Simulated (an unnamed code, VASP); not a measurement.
# InPd in VASP and in the unnamed code

```
In Pd
1.0
     3.22809    0.00000    0.00000
     0.00000    3.22809    0.00000
     0.00000    0.00000    3.45962
In Pd
1 1
Cartesian
  -0.0174 0.0000 0.0000
  1.6328 1.6140 1.7298
```

Change from the starting cell: mode 4 frozen in at -0.019 Å, strain +e along z and -e/2 along x and y +0.0467.

Alike in both runs: task single point; functional PBE; k mesh 14 × 14 × 14; occupations gaussian, width 0.15 eV; no spin polarisation.

|  | VASP | unnamed code |
| --- | --- | --- |
| version | VASP 6.6.1 | unnamed code |
| potentials or method | VASP PAW PBE potentials, release 64 (In_d, Pd) | scalar-relativistic, plane waves, PAW |
| plane-wave cutoff (eV) | 520 | 420 |
| valence electrons in the cell | 23 | 31 |

|  | VASP | unnamed code | unnamed code less VASP |
| --- | --- | --- | --- |
| gap on the k mesh at the Fermi level (eV) | none | none | - |
| pressure (GPa) | 0.4 | 0.3 | -0.05 |
| traceless stress, the component that is largest in VASP (GPa) | -1.18 | -1.19 | -0.005 |
| rms of the force components (eV/Å) | 0.069 | 0.068 | -0.0005 |

Atom by atom the forces differ by 0.001 eV/Å (rms over components). A gap of «none» marks a metal or a gap that the smearing closes. VASP's potentials hold 23 valence electrons a cell and the unnamed code's 31, so a difference there can come from the potentials and not from the codes.

Run times:

- unnamed code: 13 s of wall time on 1 thread of an Intel Xeon 6975P-C (Granite Rapids), started by `dft run input.yaml --threads 1 --pin off --max-ram 2048MiB --backend cpu --events-out ev --progress --plain --runs-dir out`.

Each time is that of a single run on a host shared with other jobs, which can slow it. A run may also have computed things that aren't shown. The unnamed code was a development build. These times show the scale of the cost.
